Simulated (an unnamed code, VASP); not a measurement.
# AgO2 in VASP and in the unnamed code

INCAR

```
SYSTEM = AgO2
  ALGO = Normal
  EDIFF = 1E-6
  ENCUT = 520
  GGA = PE
  ISIF = 2
  ISMEAR = 0
  LASPH = .True.
  LCHARG = .True.
  LELF = .True.
  LREAL = .False.
  LVHAR = .True.
  LWAVE = .False.
  NBANDS = 58
  NELM = 80
  PREC = Accurate
  SIGMA = 0.2
```

File KPOINTS:

```
k-points
0
Gamma
  6 4 4
  0 0 0
```

Contents of POSCAR:

```
AgO2
1.0
    4.2004625989      0.0000000000      0.0000000000
    0.0000000000      5.2699669968      0.0000000000
    0.0000000000      0.0000000000      7.1439292695
Ag O
4 8
Direct
    0.0000000000      0.0000000000      0.0000000000
    0.0000000000      0.0000000000      0.5000000000
    0.5000000000      0.5000000000      0.2500000000
    0.5000000000      0.5000000000      0.7500000000
    0.8669786946      0.5786026531      0.0000000000
    0.8669786946      0.5786026531      0.5000000000
    0.1330213054      0.4213973469      0.0000000000
    0.1330213054      0.4213973469      0.5000000000
    0.3669786946      0.9213973469      0.2500000000
    0.3669786946      0.9213973469      0.7500000000
    0.6330213054      0.0786026531      0.2500000000
    0.6330213054      0.0786026531      0.7500000000
```

Input for the unnamed code:

```yaml
crystal:
  lattice:
    - [4.2004625989, 0.0, 0.0]
    - [0.0, 5.2699669968, 0.0]
    - [0.0, 0.0, 7.1439292695]
  atoms:
    - { symbol: Ag, position: [0.0, 0.0, 0.0] }
    - { symbol: Ag, position: [0.0, 0.0, 0.5] }
    - { symbol: Ag, position: [0.5, 0.5, 0.25] }
    - { symbol: Ag, position: [0.5, 0.5, 0.75] }
    - { symbol: O, position: [0.8669786946, 0.5786026531, 0.0] }
    - { symbol: O, position: [0.8669786946, 0.5786026531, 0.5] }
    - { symbol: O, position: [0.1330213054, 0.4213973469, 0.0] }
    - { symbol: O, position: [0.1330213054, 0.4213973469, 0.5] }
    - { symbol: O, position: [0.3669786946, 0.9213973469, 0.25] }
    - { symbol: O, position: [0.3669786946, 0.9213973469, 0.75] }
    - { symbol: O, position: [0.6330213054, 0.0786026531, 0.25] }
    - { symbol: O, position: [0.6330213054, 0.0786026531, 0.75] }
basis:
  ecutwfc: 420
kpoints:
  mp_grid: { grid: [6, 4, 4] }
hamiltonian:
  xc: pbe
scf:
  occupations: { method: gaussian, width: 0.2 }
  lower_state_search: "off"
output:
  forces: true
  stress: true
  eigenvalues: true
```

Alike in both runs: task single point; functional PBE; k mesh 6 × 4 × 4; occupations gaussian, width 0.2 eV; no spin polarisation.

|  | VASP | unnamed code |
| --- | --- | --- |
| version | VASP 6.6.1 | unnamed code |
| potentials or method | VASP PAW PBE potentials, release 64 (Ag, O) | scalar-relativistic, plane waves, PAW |
| plane-wave cutoff (eV) | 520 | 420 |
| valence electrons in the cell | 92 | 124 |

```tsv
	VASP	unnamed code	unnamed code less VASP
gap on the k mesh at the Fermi level (eV)	none	none	-
pressure (GPa)	0.2	0.0	-0.22
traceless stress, the component that is largest in VASP (GPa)	-0.55	0.06	+0.608
rms of the force components (eV/Å)	0.139	0.003	-0.1357
```

Atom by atom the forces differ by 0.140 eV/Å (rms over components). A gap of «none» marks a metal or a gap that the smearing closes. One of these differences is far larger than is usual between the two programs; its cause wasn't traced. VASP's potentials hold 92 valence electrons a cell and the unnamed code's 124, so a difference there can come from the potentials and not from the codes.

Time and hardware:

- unnamed code: 11 s of wall time on 1 thread of an Intel Xeon 6975P-C (Granite Rapids), started by `dft run input.yaml --threads 1 --pin off --max-ram 2560MiB --backend cpu --events-out ev --progress --plain --runs-dir out`.

Each time is that of a single run on a shared host, so it is rough. A run may also have computed things that aren't shown. The unnamed code was a development build. These times show the scale of the cost.
